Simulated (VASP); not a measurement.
# Pb in VASP: further runs

The runs below take Pb through single point, elastic constants, equation of state, with b88 exchange, pbe correlation, PBE, optB86b-vdW.

All numbers are computed with VASP 6.6.1; they aren't measurements. Logs are shortened: lines on timing, memory, paths and dates and some standing lists are left out, and cuts for length are marked.

### 1 The cell of the first run

The typed cell holds 1 atom: a = 3.505 Å, b = 3.501 Å, c = 3.475 Å, α = 61.16°, β = 59.69°, γ = 59.96°.

### 2 Single point, b88 exchange, pbe correlation (the cell strained at random)

Input file POSCAR:

```
Pb
1.0
    0.0006110000      2.4788540000      2.4775600000
    2.4473880000     -0.0247040000      2.5028740000
    2.4288150000      2.4855950000     -0.0061300000
Pb
1
Direct
    0.0356150000     -0.0542490000      0.0499820000
```

Input file INCAR.step1:

```
SYSTEM = Pb
PREC     = Accurate       ! precision mode
ENCUT    = 400            ! plane-wave cutoff, eV
EDIFF    = 1E-6           ! SCF threshold, eV
ISMEAR   = 1              ! smearing method
SIGMA    = 0.025          ! smearing width, eV
LREAL    = .FALSE.        ! projectors in reciprocal space
LASPH    = .TRUE.         ! aspherical terms in the spheres
NELM     = 120            ! most SCF steps
ALGO     = Normal         ! electronic algorithm
ISIF     = 2              ! what is computed and relaxed
LWAVE    = .FALSE.        ! write WAVECAR
LCHARG   = .TRUE.         ! write CHGCAR
GGA      = LIBXC          ! functional
LIBXC1   = GGA_X_B88    
LIBXC2   = GGA_C_PBE    
NBANDS   = 13             ! bands
GGA_COMPAT= .FALSE.      
NEDOS    = 2001           ! points of the DOS
LORBIT   = 11             ! projections on sites
```

Input file KPOINTS.step1:

```
Automatic mesh
0
G
  7 7 7
  0 0 0
```

Input file INCAR.step2:

```
SYSTEM = Pb
PREC     = Accurate       ! precision mode
ENCUT    = 400            ! plane-wave cutoff, eV
EDIFF    = 1E-6           ! SCF threshold, eV
ISMEAR   = -5             ! smearing method
SIGMA    = 0.025          ! smearing width, eV
LREAL    = .FALSE.        ! projectors in reciprocal space
LASPH    = .TRUE.         ! aspherical terms in the spheres
NELM     = 120            ! most SCF steps
ALGO     = Normal         ! electronic algorithm
ISIF     = 2              ! what is computed and relaxed
LWAVE    = .FALSE.        ! write WAVECAR
LCHARG   = .FALSE.        ! write CHGCAR
GGA      = LIBXC          ! functional
LIBXC1   = GGA_X_B88    
LIBXC2   = GGA_C_PBE    
LORBIT   = 11             ! projections on sites
NBANDS   = 13             ! bands
NEDOS    = 2001           ! points of the DOS
ICHARG   = 11             ! starting density
GGA_COMPAT= .FALSE.
```

Input file KPOINTS.step2:

```
Automatic mesh
0
G
  11 11 11
  0 0 0
```

Potentials or basis: VASP PAW PBE potentials, release 64 (Pb_d).

On the command line:

```bash
$ cat potpaw_PBE.64/Pb_d/POTCAR > POTCAR
$ cp INCAR.step1 INCAR
$ cp KPOINTS.step1 KPOINTS
$ mpirun -np 1 vasp_std > vasp.out
$ cp INCAR.step2 INCAR
$ cp KPOINTS.step2 KPOINTS
$ mpirun -np 1 vasp_std > vasp.out
```

OUTCAR:

```text
SYSTEM = Pb
   PREC = Accurate
   ENCUT = 400
   EDIFF = 1E-6
   ISMEAR = -5
   LREAL = .FALSE.
   LASPH = .TRUE.
   NELM = 120
   ISIF = 2
   GGA = LIBXC
   LORBIT = 11
   ICHARG = 11

 ion  position               nearest neighbor table
   1  0.036  0.946  0.050-

  LATTYP: Found a triclinic cell.
 ALAT       =     3.4752499745
 B/A-ratio  =     1.0084782816
 C/A-ratio  =     1.0212882321
 COS(alpha) =     0.0005181604
 COS(beta)  =     0.5034555537
 COS(gamma) =     0.5047492603

  Lattice vectors:

 A1 = (  -2.4288150000,  -2.4855950000,   0.0061300000)
 A2 = (  -0.0006110000,  -2.4788540000,  -2.4775600000)
 A3 = (   0.0185730000,  -2.5102990000,   2.5090040000)

Analysis of symmetry for initial positions (statically):
=====================================================================
 Subroutine PRICEL returns:
 Original cell was already a primitive cell.

 Routine SETGRP: Setting up the symmetry group for a
 triclinic supercell.

 Subroutine GETGRP returns: Found  2 space group operations
 (whereof  1 operations were pure point group operations)
 out of a pool of  2 trial point group operations.

The static configuration has the point symmetry C_1 .
 The point group associated with its full space group is S_2 .

Analysis of symmetry for dynamics (positions and initial velocities):
=====================================================================
 Subroutine PRICEL returns:
 Original cell was already a primitive cell.

 Routine SETGRP: Setting up the symmetry group for a
 triclinic supercell.

 Subroutine GETGRP returns: Found  2 space group operations
 (whereof  1 operations were pure point group operations)
 out of a pool of  2 trial point group operations.

The dynamic configuration has the point symmetry C_1 .
 The point group associated with its full space group is S_2 .

 Subroutine INISYM returns: Found  2 space group operations
 (whereof  1 operations are pure point group operations),
 and found     1 'primitive' translations

----------------------------------------------------------------------------------------

                                     Primitive cell

  volume of cell :      30.3226

  direct lattice vectors                    reciprocal lattice vectors
     0.000611000  2.478854000  2.477560000    -0.205160012  0.200973057  0.202595492
     2.447388000 -0.024704000  2.502874000     0.203591097 -0.198450785  0.198504225
     2.428815000  2.485595000 -0.006130000     0.206627077  0.199917769 -0.200073140

  length of vectors
     3.504714122  3.500670874  3.475249974     0.351462279  0.346750597  0.350272929

  position of ions in fractional coordinates (direct lattice)
     0.035615000  0.945751000  0.049982000

  ion indices of the primitive-cell ions
   primitive index   ion index
                 1           1

----------------------------------------------------------------------------------------

 KPOINTS: Automatic mesh

Automatic generation of k-mesh.
 Grid dimensions read from file:
 generate k-points for:   11   11   11

 Generating k-lattice:

  Cartesian coordinates                     Fractional coordinates (reciprocal lattice)
    -0.018650910  0.018270278  0.018417772     0.090909091  0.000000000  0.000000000
     0.018508282 -0.018040980  0.018045839    -0.000000000  0.090909091 -0.000000000
     0.018784280  0.018174343 -0.018188467     0.000000000  0.000000000  0.090909091

  Length of vectors
     0.031951116  0.031522782  0.031842994

  Shift w.r.t. Gamma in fractional coordinates (k-lattice)
     0.000000000  0.000000000  0.000000000

 TETIRR: Found   3990 inequivalent tetrahedra from     7986

 Subroutine IBZKPT returns following result:
 ===========================================

 Found    666 irreducible k-points:

 Following reciprocal coordinates:
            Coordinates               Weight
  0.000000  0.000000  0.000000      1.000000
  0.090909  0.000000 -0.000000      2.000000
  0.181818  0.000000 -0.000000      2.000000
  0.272727  0.000000 -0.000000      2.000000
  0.363636  0.000000 -0.000000      2.000000
  0.454545  0.000000 -0.000000      2.000000
[... 16 lines left out ...]
  0.454545  0.181818  0.000000      2.000000
 -0.454545  0.181818  0.000000      2.000000
 [... further k-points ...]
   k-points           NKPTS =    666   k-points in BZ     NKDIM =    666   number of bands    NBANDS=     13
   number of dos      NEDOS =   2001   number of ions     NIONS =      1
   total plane-waves  NPLWV =  13824
   dimension x,y,z NGX =    24 NGY =   24 NGZ =   24
   dimension x,y,z NGXF=    48 NGYF=   48 NGZF=   48
   ions per type =               1
   NGX,Y,Z   is equivalent  to a cutoff of  11.38, 11.40, 11.48 a.u.
   NGXF,Y,Z  is equivalent  to a cutoff of  22.77, 22.80, 22.96 a.u.
 SYSTEM =  Pb
   PREC   = accura    normal or accurate (medium, high low for compatibility)
   ISTART =      0    job   : 0-new  1-cont  2-samecut
   ICHARG =     11    charge: 1-file 2-atom 10-const
   ISPIN  =      1    spin polarized calculation?
   LNONCOLLINEAR =      F non collinear calculations
   LSORBIT =      F    spin-orbit coupling
   LASPH  =      T    aspherical Exc in radial PAW
   ENCUT  =  400.0 eV  29.40 Ry    5.42 a.u.   5.72  5.71  5.67*2*pi/ulx,y,z
   NELM   =    120;   NELMIN=  2; NELMDL=  0     # of ELM steps
   EDIFF  = 0.1E-05   stopping-criterion for ELM
   LREAL  =      F    real-space projection
   EDIFFG = 0.1E-04   stopping-criterion for IOM
   NSW    =      0    number of steps for IOM
   IBRION =     -1    ionic relax: 0-MD 1-quasi-New 2-CG
   NFREE  =      0    steps in history (QN), initial steepest desc. (CG)
   ISIF   =      2    stress and relaxation
   ISYM   =      2    0-nonsym 1-usesym 2-fastsym
   POTIM  = 0.5000    time-step for ionic-motion
   TEBEG  =    0.0;   TEEND  =   0.0 temperature during run
   PSTRESS=    0.0 pullay stress
   NELECT =      14.0000    total number of electrons
   NUPDOWN=      -1.0000    fix difference up-down
   EMIN   =  10.00;   EMAX   =-10.00  energy-range for DOS
   EFERMI =   0.00;   METHOD = LEGACY
   ISMEAR =    -5;   SIGMA  =   0.03  broadening in eV -4-tet -1-fermi 0-gaus
   EFERMI_NEDOS =   21; number of points for ismear=-14 and -15
   IALGO  =     38    algorithm
   IMIX   =      4    mixing-type and parameters
     AMIX     =   0.40;   BMIX     =  1.00
     AMIX_MAG =   1.60;   BMIX_MAG =  1.00
  volume/ion in A,a.u.               =      30.32       204.63
  Fermi-wavevector in a.u.,A,eV,Ry     =   1.265306  2.391081 21.782910  1.600999
  Thomas-Fermi vector in A             =   2.398566
   LORBIT       =     11    0 simple, 1 ext, 2 COOP (PROOUT), +10 PAW based schemes
   GGA     = LIBXC    functional components
   LHFCALC =     F    Hartree Fock is set to
   AEXX    =    0.0000 exact exchange contribution
   IVDW    =     0    specifies the selected vdW correction
   LEPSILON=     F    determine dielectric tensor
   LRPA    =     F    only Hartree local field effects (RPA)
 non-spin polarized calculation
 Fermi weights with tetrahedron method with Bloechl corrections
  energy-cutoff  :      400.00
  volume of cell :       30.32
 maximum number of plane-waves:       563

 number of electron      13.9999999 magnetization

 Free energy of the ion-electron system (eV)
  ---------------------------------------------------
  ext. energy  EPLUGINS =         0.00000000
  ---------------------------------------------------
  free energy    TOTEN  =        -3.45358436 eV

  energy without entropy =       -3.45358436  energy(sigma->0) =       -3.45358436

 E-fermi :   7.2993     XC(G=0): -10.2109

 val. band max:        7.3742335533   @ k =   0.0909   0.3636   0.3636
 cond. band min:       7.0184445843   @ k =   0.2727  -0.4545   0.2727
 fundamental gap:     -0.3557889691
 Fermi energy:         7.2992719535

 k-point     1 :       0.0000    0.0000    0.0000
  band No.  band energies     occupation
      1      -9.8512      2.00000
      2      -9.8362      2.00000
      3      -9.8167      2.00000
      4      -9.7059      2.00000
      5      -9.6800      2.00000
      6      -4.5317      2.00000
      7      14.4102      0.00000
      8      14.6791      0.00000
      9      14.7800      0.00000
     10      17.0603      0.00000
     11      18.5640      0.00000
     12      19.5576      0.00000
     13      19.8445      0.00000

 k-point     2 :       0.0909    0.0000   -0.0000
  band No.  band energies     occupation
      1      -9.8391      2.00000
      2      -9.8336      2.00000
      3      -9.8072      2.00000
      4      -9.7059      2.00000
      5      -9.6820      2.00000
      6      -4.3711      2.00000
      7      12.9846      0.00000
      8      14.2447      0.00000
      9      14.5072      0.00000
     10      16.7126      0.00000
     11      19.2386      0.00000
     12      19.9497      0.00000
     13      20.1853      0.00000

 k-point     3 :       0.1818    0.0000   -0.0000
  band No.  band energies     occupation
      1      -9.8351      2.00000
      2      -9.8179      2.00000
      3      -9.7853      2.00000
      4      -9.6940      2.00000
      5      -9.6770      2.00000
      6      -3.8890      2.00000
      7      10.1449      0.00000
      8      13.7633      0.00000
      9      14.0538      0.00000
     10      16.3653      0.00000
     11      19.5331      0.00000
     12      19.9321      0.00000
     13      20.4642      0.00000
[... 305 lines left out ...]
 k-point    23 :       0.4545    0.1818    0.0000
  band No.  band energies     occupation
      1      -9.8904      2.00000
      2      -9.7953      2.00000
      3      -9.7313      2.00000
      4      -9.6462      2.00000
      5      -9.5513      2.00000
      6      -1.2049      2.00000
      7       4.8142      2.00000
      8       9.8084      0.00000
      9      11.3562      0.00000
     10      14.7655      0.00000
     11      19.5008      0.00000
     12      20.3633      0.00000
     13      21.2388      0.00000

 k-point    24 :      -0.4545    0.1818    0.0000
  band No.  band energies     occupation
      1      -9.8783      2.00000
      2      -9.7899      2.00000
      3      -9.7421      2.00000
      4      -9.6264      2.00000
      5      -9.5575      2.00000
      6      -0.4836      2.00000
      7       3.7102      2.00000
      8       9.1027     -0.06157
      9      11.6724      0.00000
     10      14.9327      0.00000
     11      19.5156      0.00000
     12      20.5933      0.00000
     13      22.1284      0.00000

 [... further k-points ...]

------------------------ aborting loop because EDIFF is reached ----------------------------------------

  FORCE on cell =-STRESS in cart. coord.  units (eV):
  Direction    XX          YY          ZZ          XY          YZ          ZX
  --------------------------------------------------------------------------------------
  -------------------------------------------------------------------------------------
  Total        0.3423957      0.2731228      0.2749951      0.0176602      0.0884036     -0.0181651
  in kB       18.0914264     14.4312029     14.5301313      0.9331264      4.6710471     -0.9598048
  external PRESSURE =      15.6842535 kB  Pullay stress =       0.0000000 kB

 VOLUME and BASIS-vectors are now :
 -----------------------------------------------------------------------------
  energy-cutoff  :      400.00
  volume of cell :       30.32
      direct lattice vectors                 reciprocal lattice vectors
     0.000611000  2.478854000  2.477560000    -0.205160012  0.200973057  0.202595492
     2.447388000 -0.024704000  2.502874000     0.203591097 -0.198450785  0.198504225
     2.428815000  2.485595000 -0.006130000     0.206627077  0.199917769 -0.200073140

 POSITION                                       TOTAL-FORCE (eV/Angst)
 -----------------------------------------------------------------------------------
      2.43604      0.18916      2.45503         0.000000      0.000000     -0.000000
 -----------------------------------------------------------------------------------
    total drift:                               -0.000010      0.000003      0.000022

  FREE ENERGIE OF THE ION-ELECTRON SYSTEM (eV)
  ---------------------------------------------------
  free  energy   TOTEN  =        -3.4535843582 eV

  energy  without entropy=       -3.4535843582  energy(sigma->0) =       -3.45358436

 total charge

# of ion       s       p       d       tot
------------------------------------------
    1        1.401   0.747   9.808  11.957
```

Run time: 41 s. Hardware: 1 thread of Intel Xeon 6975P-C (Granite Rapids), shared host; peak memory 0.27 GiB.

Results:

* Valence electrons inside the program's atomic spheres: Pb 11.96

Levels at points of the mesh, in eV from the Fermi level:
| k point | band 5 | band 6 | band 7 | band 8 | band 9 | band 10 |
| --- | --- | --- | --- | --- | --- | --- |
| (0.00, 0.00, 0.00) | -16.98 | -11.83 | 7.11 | 7.38 | 7.48 | 9.76 |

Caveat: the cell differs from its parent crystal (the cell strained at random); the PAW data sets were made with another functional, which shifts forces and pressure a little; spin-orbit coupling is left out, which moves the levels of the heavy elements; tetrahedron occupations give inexact forces and stress in metals.

### 3 Elastic constants, PBE

Input file INCAR:

```
PREC = Accurate
ENCUT = 600
EDIFF = 1E-8
ISMEAR = -1
SIGMA = 0.05
LREAL = False
LASPH = True
NELM = 60
ALGO = Normal
ISIF = 3
LWAVE = False
LCHARG = False
GGA = PE
NBANDS = 13
IBRION = 6
NFREE = 2
POTIM = 0.015
NSW = 1
```

Input file KPOINTS:

```
Automatic mesh
0
Gamma
  8 8 8
```

Input file POSCAR:

```
Pb
1.0
    0.0000000000      2.4750200000      2.4750200000
    2.4750200000      0.0000000000      2.4750200000
    2.4750200000      2.4750200000      0.0000000000
Pb
1
Direct
    0.0000000000      0.0000000000      0.0000000000
```

Potentials or basis: VASP PAW PBE potentials, release 64 (Pb_d).

On the command line:

```bash
$ cat potpaw_PBE.64/Pb_d/POTCAR > POTCAR
$ mpirun -np 1 vasp_std > vasp.out
```

Run time: 13 min. Hardware: 1 thread of Intel Xeon 8259CL, shared host; peak memory 0.23 GiB.

The run converged. Its results:

```yaml
Elastic_constants_C11_C12_C44: 71, 45, 30 GPa
Voigt_bulk_modulus: 53 GPa
```

Elastic tensor in Voigt notation (GPa, in the Cartesian axes of the cell as first typed):
```
71 45 45  0  0  0
45 71 45  0  0  0
45 45 71  0  0  0
 0  0  0 30  0  0
 0  0  0  0 30  0
 0  0  0  0  0 30
```

Clamped-ion elastic tensor (GPa):
```
71 45 45  0  0  0
45 71 45  0  0  0
45 45 71  0  0  0
 0  0  0 30  0  0
 0  0  0  0 30  0
 0  0  0  0  0 30
```

On the elastic constants: the cell is under a pressure of 2.6 GPa, the mean of the first three numbers on the first "in kB" line of OUTCAR. That line isn't among those quoted here. By the convention of its IBRION = 6 tables, VASP leaves the pressure out of the nine constants of the upper-left block (C11, C12, …, C33). The slopes of stress against strain, which give the moduli and decide stability, include it. So 2.6 GPa was added to those nine, and the others, such as C44, are unchanged. That makes C11 71 GPa in place of 68, and the Voigt bulk modulus 53 GPa in place of 51.

Caveat: the cell is under stress, which shifts elastic constants; spin-orbit coupling is left out, which moves the levels of the heavy elements.

(Continued in part 2 of 2.)
